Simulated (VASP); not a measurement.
LaN:

```
La N
1.0
     0.00000    2.80238    2.80238
     2.78921    0.00000    2.80238
     2.78921    2.80238    0.00000
La N
1 1
Direct
  0.00000 0.00000 0.00000
  0.25000 0.25000 0.25000
```

This cell differs from its parent crystal: uniaxial x strain -0.5%.

Base run:

| Quantity | Value |
| --- | --- |
| Program | VASP 6.6.1 |
| Functional | r2SCAN |
| Potentials or basis | VASP PAW PBE potentials, release 64 (La, N) |
| Cutoff | 660 eV |
| k mesh | 8 × 8 × 8 |
| Occupations | gaussian, width 0.01 eV |
| Spin | no spin polarisation |

Its results: band gap on the k mesh 1.53 eV (least direct gap 2.51 eV); pressure 0.1 GPa.

**Question.** The run is repeated on the same cell with these changes: functional from r2SCAN to PBE; cutoff from 660 eV to 600 eV; occupations from gaussian, width 0.01 eV to fermi-dirac, width 0.02 eV. What comes out?

**Answer.** Band gap on the k mesh 1.19 eV (least direct gap 2.25 eV); pressure 0.6 GPa.

Caveats: the structure was generated, so it needn't be the stable form of LaN; spin-orbit coupling is left out, which moves the levels of the heavy elements; the PAW data sets were made with another functional, which shifts forces and pressure a little (at least some runs).

A k mesh can miss the band edges.

Wall-clock times with 2 atoms in the input: PBE single point, 60 s on one MPI rank of AMD EPYC (Zen 3); r2SCAN single point, 3.3 min on one MPI rank of AMD EPYC 9R45 (Zen 5). Launch command: `mpirun -np 1 vasp_std > vasp.out`. Each time covers all that its run computed. The hosts were shared with other jobs.
